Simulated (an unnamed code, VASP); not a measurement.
## Two plane-wave programs on BaTiO3

Contents of POSCAR:

```
BaTiO3
1.0
    8.0074504600      0.0000000000      0.0000000000
    0.0000000000      4.0037252300      0.0000000000
    0.0000000000      0.0000000000      4.0037252300
Ba Ti O
2 2 6
Direct
    0.2500000000      0.5000000000      0.5000000000
    0.7500000000      0.5000000000      0.5000000000
    0.0000000000      0.0000000000      0.0000000000
    0.5000000000      0.0000000000      0.0000000000
    0.2500000000      0.0000000000      0.0000000000
    0.7500000000      0.0000000000      0.0000000000
    0.0000000000      0.5000000000      0.0000000000
    0.5000000000      0.5000000000      0.0000000000
    0.0000000000      0.0000000000      0.5000000000
    0.5000000000      0.0000000000      0.5000000000
```

INCAR.step1

```
PREC = Accurate
ENCUT = 520
ISMEAR = -1
SIGMA = 0.116
LREAL = False
LASPH = True
NELM = 150
ISPIN = 2
MAGMOM = 0 0 0 0 0 0 0 0 0 0
LMAXMIX = 4
NBANDS = 55
GGA = PE
ALGO = Normal
EDIFF = 1E-4
LWAVE = True
LCHARG = False
```

File INCAR.step2:

```
PREC = Accurate
ENCUT = 520
EDIFF = 1E-6
ISMEAR = -1
SIGMA = 0.116
LREAL = False
LASPH = True
NELM = 150
ALGO = Normal
ISIF = 2
LWAVE = False
LCHARG = False
ISPIN = 2
MAGMOM = 0 0 0 0 0 0 0 0 0 0
LORBIT = 11
LMAXMIX = 4
METAGGA = R2SCAN
LMIXTAU = True
NBANDS = 55
ISTART = 1
```

The input KPOINTS:

```
Automatic mesh
0
Gamma
  3 6 6
```

Input for the unnamed code:

```yaml
crystal:
  lattice:
    - [8.00745046, 0.0, 0.0]
    - [0.0, 4.00372523, 0.0]
    - [0.0, 0.0, 4.00372523]
  atoms:
    - { symbol: Ba, position: [0.25, 0.5, 0.5] }
    - { symbol: Ba, position: [0.75, 0.5, 0.5] }
    - { symbol: Ti, position: [0.0, 0.0, 0.0] }
    - { symbol: Ti, position: [0.5, 0.0, 0.0] }
    - { symbol: O, position: [0.25, 0.0, 0.0] }
    - { symbol: O, position: [0.75, 0.0, 0.0] }
    - { symbol: O, position: [0.0, 0.5, 0.0] }
    - { symbol: O, position: [0.5, 0.5, 0.0] }
    - { symbol: O, position: [0.0, 0.0, 0.5] }
    - { symbol: O, position: [0.5, 0.0, 0.5] }
kpoints:
  mp_grid: { grid: [3, 6, 6], shift: [0, 0, 0] }
  band_path:
    path:
      - [0.0, 0.0, 0.0]
      - [0.0, 0.5, 0.0]
      - [1.0, 0.5, 0.0]
      - [0.0, 0.0, 0.0]
      - [1.0, 0.5, 0.5]
      - [0.0, 0.5, 0.0]
      - [1.0, 0.5, 0.5]
      - [1.0, 0.5, 0.0]
    npoints: 8
magnetization:
  spin_polarized: true
scf:
  occupations: { method: fermi_dirac, width: 0.116 }
  lower_state_search: "off"
  max_iter: 200
hamiltonian:
  pseudopotentials: { kind: paw }
  xc: r2scan
basis:
  ecutwfc: 500
  fft_grid_basis: typed
output:
  forces: true
  stress: true
  eigenvalues: true
  bader: true
  populations: true
  elf: true
  write_potential: true
  volumetric_format: npy
  dos:
    e_range: [-12, 8]
    de: 0.05
    projected: { site_lists: { Ba: [Ba], O: [O], Ti: [Ti] } }
checkpoint:
  read: saved_state
```

Alike in both runs: task single point; functional r2SCAN; k mesh 3 × 6 × 6; occupations fermi-dirac, width 0.116 eV; collinear spin.

|  | VASP | unnamed code |
| --- | --- | --- |
| version | VASP 6.6.1 | unnamed code |
| potentials or method | VASP PAW PBE potentials, release 64 (Ba_sv, Ti_sv, O) | PAW plane waves |
| plane-wave cutoff (eV) | 520 | 500 |
| valence electrons in the cell | 80 | 80 |

|  | VASP | unnamed code | unnamed code less VASP |
| --- | --- | --- | --- |
| pressure (GPa) | 0.6 | -1.3 | -1.93 |

VASP's potentials were made for PBE, not for r2SCAN. The unnamed code's warnings: no starting moments.

Spin-orbit coupling is off throughout.
